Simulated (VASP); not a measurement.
# HoAuF4 (P4/mmm) in VASP: a series of runs, part 2 of 2

VASP 6.6.1. Earlier steps stand in the parts before.

**3. Single point, PBE**

This run uses another cell than the first one, of 15.02 Å³/atom.

INCAR reads:

```
  PREC = Accurate
  ENCUT = 600
  EDIFF = 1E-6
  ISMEAR = 0
  SIGMA = 0.15
  LREAL = F
  LASPH = T
  NELM = 200
  ALGO = Normal
  ISIF = 2
  LWAVE = F
  LCHARG = F
  GGA = PE
  NBANDS = 33
  GGA_COMPAT = F
  LMAXMIX = 6
```

KPOINTS reads:

```
regular mesh
0
Gamma
  3 3 2
```

POSCAR reads:

```
HoAuF4
1.0
    3.8211562439      0.0000000000      0.0000000000
    0.0000000000      3.8211562439      0.0000000000
    0.0000000000      0.0000000000      6.1705606817
Ho Au F
1 1 4
Direct
    0.5000000000      0.5000000000      0.5000000000
    0.0000000000      0.0000000000      0.0000000000
    0.5000000000      0.0000000000      0.7028352524
    0.0000000000      0.5000000000      0.2971647476
    0.5000000000      0.0000000000      0.2971647476
    0.0000000000      0.5000000000      0.7028352524
```

Potentials or basis: VASP PAW PBE potentials, release 64 (Ho_3, Au, F), 4f in core.

Command:

```
> cat potpaw_PBE.64/Ho_3/POTCAR potpaw_PBE.64/Au/POTCAR potpaw_PBE.64/F/POTCAR > POTCAR
> mpirun -np 1 vasp_std > vasp.out
```

OUTCAR:

```text
PREC = Accurate
   ENCUT = 600
   EDIFF = 1E-6
   ISMEAR = 0
   LREAL = F
   LASPH = T
   NELM = 200
   ISIF = 2
   GGA = PE

 ion  position               nearest neighbor table
   1  0.500  0.500  0.500-   3 2.28   4 2.28   5 2.28   6 2.28   3 2.28   5 2.28   4 2.28   6 2.28

   2  0.000  0.000  0.000-   3 2.65   4 2.65   5 2.65   6 2.65   4 2.65   6 2.65   3 2.65   5 2.65

   3  0.500  0.000  0.703-   1 2.28   1 2.28   2 2.65   2 2.65
   4  0.000  0.500  0.297-   1 2.28   1 2.28   2 2.65   2 2.65
   5  0.500  0.000  0.297-   1 2.28   1 2.28   2 2.65   2 2.65
   6  0.000  0.500  0.703-   1 2.28   1 2.28   2 2.65   2 2.65

  LATTYP: Found a simple tetragonal cell.
 ALAT       =     3.8211562439
 C/A-ratio  =     1.6148412386

  Lattice vectors:

 A1 = (   3.8211562439,   0.0000000000,   0.0000000000)
 A2 = (   0.0000000000,   3.8211562439,   0.0000000000)
 A3 = (   0.0000000000,   0.0000000000,   6.1705606817)

Analysis of symmetry for initial positions (statically):
=====================================================================
 Subroutine PRICEL returns:
 Original cell was already a primitive cell.

 Routine SETGRP: Setting up the symmetry group for a
 simple tetragonal supercell.

 Subroutine GETGRP returns: Found 16 space group operations
 (whereof 16 operations were pure point group operations)
 out of a pool of 16 trial point group operations.

The static configuration has the point symmetry D_4h.

Analysis of symmetry for dynamics (positions and initial velocities):
=====================================================================
 Subroutine PRICEL returns:
 Original cell was already a primitive cell.

 Routine SETGRP: Setting up the symmetry group for a
 simple tetragonal supercell.

 Subroutine GETGRP returns: Found 16 space group operations
 (whereof 16 operations were pure point group operations)
 out of a pool of 16 trial point group operations.

The dynamic configuration has the point symmetry D_4h.

 Subroutine INISYM returns: Found 16 space group operations
 (whereof 16 operations are pure point group operations),
 and found     1 'primitive' translations

----------------------------------------------------------------------------------------

                                     Primitive cell

  volume of cell :      90.0978

  direct lattice vectors                    reciprocal lattice vectors
     3.821156244  0.000000000  0.000000000     0.261700893  0.000000000  0.000000000
     0.000000000  3.821156244  0.000000000     0.000000000  0.261700893  0.000000000
     0.000000000  0.000000000  6.170560682     0.000000000  0.000000000  0.162059828

  length of vectors
     3.821156244  3.821156244  6.170560682     0.261700893  0.261700893  0.162059828

  position of ions in fractional coordinates (direct lattice)
     0.500000000  0.500000000  0.500000000
     0.000000000  0.000000000  0.000000000
     0.500000000  0.000000000  0.702835252
     0.000000000  0.500000000  0.297164748
     0.500000000  0.000000000  0.297164748
     0.000000000  0.500000000  0.702835252

  ion indices of the primitive-cell ions
   primitive index   ion index
[... 28 lines left out ...]
 Subroutine IBZKPT returns following result:
 ===========================================

 Found      6 irreducible k-points:

 Following reciprocal coordinates:
            Coordinates               Weight
  0.000000  0.000000  0.000000      1.000000
  0.333333  0.000000  0.000000      4.000000
  0.333333  0.333333  0.000000      4.000000
  0.000000  0.000000  0.500000      1.000000
  0.333333  0.000000  0.500000      4.000000
  0.333333  0.333333  0.500000      4.000000
   k-points           NKPTS =      6   k-points in BZ     NKDIM =      6   number of bands    NBANDS=     33
   number of dos      NEDOS =    301   number of ions     NIONS =      6
   total plane-waves  NPLWV =  51200
   dimension x,y,z NGX =    32 NGY =   32 NGZ =   50
   dimension x,y,z NGXF=    64 NGYF=   64 NGZF=  100
   ions per type =               1   1   4
   NGX,Y,Z   is equivalent  to a cutoff of  13.92, 13.92, 13.47 a.u.
   NGXF,Y,Z  is equivalent  to a cutoff of  27.84, 27.84, 26.94 a.u.
 SYSTEM =  unknown system
   PREC   = accura    normal or accurate (medium, high low for compatibility)
   ISTART =      0    job   : 0-new  1-cont  2-samecut
   ICHARG =      2    charge: 1-file 2-atom 10-const
   ISPIN  =      1    spin polarized calculation?
   LNONCOLLINEAR =      F non collinear calculations
   LSORBIT =      F    spin-orbit coupling
   LASPH  =      T    aspherical Exc in radial PAW
   ENCUT  =  600.0 eV  44.10 Ry    6.64 a.u.   7.63  7.63 12.32*2*pi/ulx,y,z
   NELM   =    200;   NELMIN=  2; NELMDL= -5     # of ELM steps
   EDIFF  = 0.1E-05   stopping-criterion for ELM
   LREAL  =      F    real-space projection
   EDIFFG = 0.1E-04   stopping-criterion for IOM
   NSW    =      0    number of steps for IOM
   IBRION =     -1    ionic relax: 0-MD 1-quasi-New 2-CG
   NFREE  =      0    steps in history (QN), initial steepest desc. (CG)
   ISIF   =      2    stress and relaxation
   ISYM   =      2    0-nonsym 1-usesym 2-fastsym
   POTIM  = 0.5000    time-step for ionic-motion
   TEBEG  =    0.0;   TEEND  =   0.0 temperature during run
   PSTRESS=    0.0 pullay stress
   NELECT =      48.0000    total number of electrons
   NUPDOWN=      -1.0000    fix difference up-down
   EMIN   =  10.00;   EMAX   =-10.00  energy-range for DOS
   EFERMI =   0.00;   METHOD = LEGACY
   ISMEAR =     0;   SIGMA  =   0.15  broadening in eV -4-tet -1-fermi 0-gaus
   EFERMI_NEDOS =   21; number of points for ismear=-14 and -15
   IALGO  =     38    algorithm
   IMIX   =      4    mixing-type and parameters
     AMIX     =   0.40;   BMIX     =  1.00
     AMIX_MAG =   1.60;   BMIX_MAG =  1.00
  volume/ion in A,a.u.               =      15.02       101.34
  Fermi-wavevector in a.u.,A,eV,Ry     =   1.327141  2.507933 23.963997  1.761304
  Thomas-Fermi vector in A             =   2.456476
   LORBIT       =      0    0 simple, 1 ext, 2 COOP (PROOUT), +10 PAW based schemes
   GGA     = PE    functional components
   LHFCALC =     F    Hartree Fock is set to
   AEXX    =    0.0000 exact exchange contribution
   IVDW    =     0    specifies the selected vdW correction
   LEPSILON=     F    determine dielectric tensor
   LRPA    =     F    only Hartree local field effects (RPA)
 non-spin polarized calculation
 Gauss-broadening in eV      SIGMA  =   0.15
  energy-cutoff  :      600.00
  volume of cell :       90.10
 maximum number of plane-waves:      3033
 NGX is ok and might be reduce to    30
   NGX = 15   NGY = 15   NGZ = 25

 number of electron      48.0000006 magnetization

 Free energy of the ion-electron system (eV)
  ---------------------------------------------------
  ext. energy  EPLUGINS =         0.00000000
  ---------------------------------------------------
  free energy    TOTEN  =       -31.48033784 eV

  energy without entropy =      -31.48033514  energy(sigma->0) =      -31.48033649

 E-fermi :   1.7601     XC(G=0):  -9.8747

 val. band max:        1.2862327440   @ k =   0.3333   0.3333   0.0000
 cond. band min:       2.1900251265   @ k =   0.0000   0.0000   0.0000
 fundamental gap:      0.9037923825
 Fermi energy:         1.7601088544

 k-point     1 :       0.0000    0.0000    0.0000
  band No.  band energies     occupation
      1     -22.4652      2.00000
      2     -21.3189      2.00000
      3     -21.0097      2.00000
      4     -21.0097      2.00000
      5     -20.7706      2.00000
      6     -20.4123      2.00000
[... 205 lines left out ...]
     32      10.3553      0.00000
     33      10.4238      0.00000

------------------------ aborting loop because EDIFF is reached ----------------------------------------

  FORCE on cell =-STRESS in cart. coord.  units (eV):
  Direction    XX          YY          ZZ          XY          YZ          ZX
  --------------------------------------------------------------------------------------
  -------------------------------------------------------------------------------------
  Total        0.2396350      0.2396350      0.1889097      0.0000000     -0.0000000      0.0000000
  in kB        4.2613436      4.2613436      3.3593142      0.0000000     -0.0000000      0.0000000
  external PRESSURE =       3.9606671 kB  Pullay stress =       0.0000000 kB

 VOLUME and BASIS-vectors are now :
 -----------------------------------------------------------------------------
  energy-cutoff  :      600.00
  volume of cell :       90.10
      direct lattice vectors                 reciprocal lattice vectors
     3.821156244  0.000000000  0.000000000     0.261700893  0.000000000  0.000000000
     0.000000000  3.821156244  0.000000000     0.000000000  0.261700893  0.000000000
     0.000000000  0.000000000  6.170560682     0.000000000  0.000000000  0.162059828

 POSITION                                       TOTAL-FORCE (eV/Angst)
 -----------------------------------------------------------------------------------
      1.91058      1.91058      3.08528         0.000000      0.000000      0.000000
      0.00000      0.00000      0.00000         0.000000      0.000000      0.000000
      1.91058      0.00000      4.33689         0.000000      0.000000      0.065961
      0.00000      1.91058      1.83367        -0.000000     -0.000000     -0.065961
      1.91058      0.00000      1.83367         0.000000      0.000000     -0.065961
      0.00000      1.91058      4.33689         0.000000     -0.000000      0.065961
 -----------------------------------------------------------------------------------
    total drift:                                0.000000      0.000000      0.000000

  FREE ENERGIE OF THE ION-ELECTRON SYSTEM (eV)
  ---------------------------------------------------
  free  energy   TOTEN  =       -31.4803378393 eV

  energy  without entropy=      -31.4803351431  energy(sigma->0) =      -31.48033649
```

It took 32 s on 1 thread of Intel Xeon Platinum 8259CL at 2.50GHz (Skylake/Cascade Lake), shared host; peak memory 0.22 GiB.

Results:

```
Free energy            : -31.4803 eV
Pressure               : 0.4 GPa
Largest force          : 0.066 eV/Å
Band gap on the k mesh : 0.90 eV (least direct gap 0.95 eV)
```

Forces in eV/Å, atoms in the order of the input:
```
Ho   0.000  0.000  0.000
Au   0.000  0.000  0.000
F    0.000  0.000  0.066
F    0.000  0.000 -0.066
F    0.000  0.000 -0.066
F    0.000  0.000  0.066
```

Caveat: the k points lie up to 0.55 Å⁻¹ apart; spin-orbit coupling is left out, which moves the levels of the heavy elements; an odd mesh through Γ misses points on the zone boundary, where band edges can lie; the 4f electrons are frozen in the core, so they carry no moment and show no levels.

**4. Single point, PBE**

This run uses another cell than the first one, of 17.20 Å³/atom.

INCAR reads:

```
SYSTEM = HoAuF4
  ALGO = Normal
  EDIFF = 1E-6
  ENCUT = 600
  GGA = PE
  GGA_COMPAT = .False.
  ISIF = 2
  ISMEAR = 0
  LASPH = .True.
  LCHARG = .False.
  LMAXMIX = 6
  LREAL = .False.
  LWAVE = .False.
  NBANDS = 33
  NELM = 200
  PREC = Accurate
  SIGMA = 0.15
```

KPOINTS reads:

```
k-points
0
Gamma
  3 3 2
  0 0 0
```

POSCAR reads:

```
HoAuF4
1.0
    3.9265589543      0.0000000000      0.0000000000
    0.0000000000      3.9265589543      0.0000000000
    0.0000000000      0.0000000000      6.6919042468
Ho Au F
1 1 4
Direct
    0.5000000000      0.5000000000      0.5000000000
    0.5000000000      0.5000000000      0.0000000000
    0.0000000000      0.5000000000      0.0000000000
    0.5000000000      0.0000000000      0.0000000000
    0.0000000000      0.0000000000      0.3293520259
    0.0000000000      0.0000000000      0.6706479741
```

Potentials or basis: VASP PAW PBE potentials, release 64 (Ho_3, Au, F), 4f in core.

Command:

```
> cat potpaw_PBE.64/Ho_3/POTCAR potpaw_PBE.64/Au/POTCAR potpaw_PBE.64/F/POTCAR > POTCAR
> mpirun -np 1 vasp_std > vasp.out
```

OUTCAR:

```text
SYSTEM = HoAuF4
   EDIFF = 1E-6
   ENCUT = 600
   GGA = PE
   ISIF = 2
   ISMEAR = 0
   LASPH = .True.
   LREAL = .False.
   NELM = 200
   PREC = Accurate

 ion  position               nearest neighbor table
   1  0.500  0.500  0.500-   2 3.35   2 3.35
   2  0.500  0.500  0.000-   3 1.96   4 1.96   4 1.96   3 1.96   1 3.35   1 3.35
   3  0.000  0.500  0.000-   2 1.96   2 1.96
   4  0.500  0.000  0.000-   2 1.96   2 1.96
   5  0.000  0.000  0.329-
   6  0.000  0.000  0.671-

  LATTYP: Found a simple tetragonal cell.
 ALAT       =     3.9265589543
 C/A-ratio  =     1.7042668465

  Lattice vectors:

 A1 = (   3.9265589543,   0.0000000000,   0.0000000000)
 A2 = (   0.0000000000,   3.9265589543,   0.0000000000)
 A3 = (   0.0000000000,   0.0000000000,   6.6919042468)

Analysis of symmetry for initial positions (statically):
=====================================================================
 Subroutine PRICEL returns:
[... 160 lines left out ...]

 E-fermi :   2.9523     XC(G=0):  -9.4205

 val. band max:        2.9305615514   @ k =   0.3333   0.3333   0.5000
 cond. band min:       3.0045958250   @ k =   0.3333   0.0000   0.5000
 fundamental gap:      0.0740342736
 Fermi energy:         2.9522783303

 k-point     1 :       0.0000    0.0000    0.0000
  band No.  band energies     occupation
      1     -23.7798      2.00000
      2     -23.7748      2.00000
      3     -23.7748      2.00000
      4     -22.3704      2.00000
      5     -21.9994      2.00000
      6     -20.0049      2.00000
[... 205 lines left out ...]
     32       9.7292      0.00000
     33       9.8420      0.00000

------------------------ aborting loop because EDIFF is reached ----------------------------------------

  FORCE on cell =-STRESS in cart. coord.  units (eV):
  Direction    XX          YY          ZZ          XY          YZ          ZX
  --------------------------------------------------------------------------------------
  -------------------------------------------------------------------------------------
  Total       -0.0266759     -0.0266759      0.2480787      0.0000000      0.0000000      0.0000000
  in kB       -0.4142439     -0.4142439      3.8523526      0.0000000      0.0000000      0.0000000
  external PRESSURE =       1.0079550 kB  Pullay stress =       0.0000000 kB

 VOLUME and BASIS-vectors are now :
 -----------------------------------------------------------------------------
  energy-cutoff  :      600.00
  volume of cell :      103.17
      direct lattice vectors                 reciprocal lattice vectors
     3.926558954  0.000000000  0.000000000     0.254675916  0.000000000  0.000000000
     0.000000000  3.926558954  0.000000000     0.000000000  0.254675916  0.000000000
     0.000000000  0.000000000  6.691904247     0.000000000  0.000000000  0.149434296

 POSITION                                       TOTAL-FORCE (eV/Angst)
 -----------------------------------------------------------------------------------
      1.96328      1.96328      3.34595         0.000000      0.000000      0.000000
      1.96328      1.96328      0.00000         0.000000      0.000000      0.000000
      0.00000      1.96328      0.00000         0.000000      0.000000      0.000000
      1.96328      0.00000      0.00000         0.000000      0.000000      0.000000
      0.00000      0.00000      2.20399         0.000000      0.000000      0.012986
      0.00000      0.00000      4.48791        -0.000000     -0.000000     -0.012986
 -----------------------------------------------------------------------------------
    total drift:                                0.000000      0.000000     -0.000000

  FREE ENERGIE OF THE ION-ELECTRON SYSTEM (eV)
  ---------------------------------------------------
  free  energy   TOTEN  =       -23.2477262043 eV

  energy  without entropy=      -23.2023428783  energy(sigma->0) =      -23.22503454
```

stdout:

```text
POSCAR found type information on POSCAR HoAuF
 POSCAR found :  3 types and       6 ions
 scaLAPACK will be used
 LDA part: xc-table for (Slater+PW92), standard interpolation
 POSCAR, INCAR and KPOINTS ok, starting setup
 FFT: planning ... GRIDC
 FFT: planning ... GRID_SOFT
 FFT: planning ... GRID
 WAVECAR not read
 entering main loop
```

Wall time 39 s (1 thread of Intel Xeon Platinum 8259CL at 2.50GHz (Skylake/Cascade Lake), shared host); peak memory 0.23 GiB.

Results:

* Free energy: -23.2477 eV
* Pressure: 0.1 GPa
* Largest force: 0.013 eV/Å
* Band gap on the k mesh: zero (bands 24 and 25 overlap by 1.79 eV)

Forces on the atoms (eV/Å):
```
Ho   0.000  0.000  0.000
Au   0.000  0.000  0.000
F    0.000  0.000  0.000
F    0.000  0.000  0.000
F    0.000  0.000  0.013
F    0.000  0.000 -0.013
```

Caveat: the k points lie up to 0.53 Å⁻¹ apart, too coarse for converged energies and pressures of a metal; spin-orbit coupling is left out, which moves the levels of the heavy elements; the 4f electrons are frozen in the core, so they carry no moment and show no levels; the run has no spin polarisation.

**5. Overview**

```csv
cell,gap on the mesh (eV),pressure (GPa),largest force (eV/Å)
"a = 3.376, b = 3.376, c = 7.140 Å, 6 atoms, atomic positions A",0.30,0.2,0.30
"a = 3.821, b = 3.821, c = 6.171 Å, 6 atoms, atomic positions B",0.90,0.4,0.07
"a = 3.927, b = 3.927, c = 6.692 Å, 6 atoms, atomic positions C",none,0.1,0.01
```

Alike in all rows: task single point; level PBE; potentials or basis VASP PAW PBE potentials, release 64 (Ho_3, Au, F), 4f in core; no spin polarisation; k mesh 3 × 3 × 2; cutoff (eV) 600; smearing gaussian 0.15 eV.

Caveats: all runs use coarse meshes; spin-orbit coupling is left out, which moves the levels of the heavy elements; the 4f electrons are frozen in the core, so they carry no moment and show no levels; an odd mesh through Γ misses points on the zone boundary, where band edges can lie (at least some runs); the run has no spin polarisation (at least some runs).

Absolute energies hang on the potentials; compare differences alone.
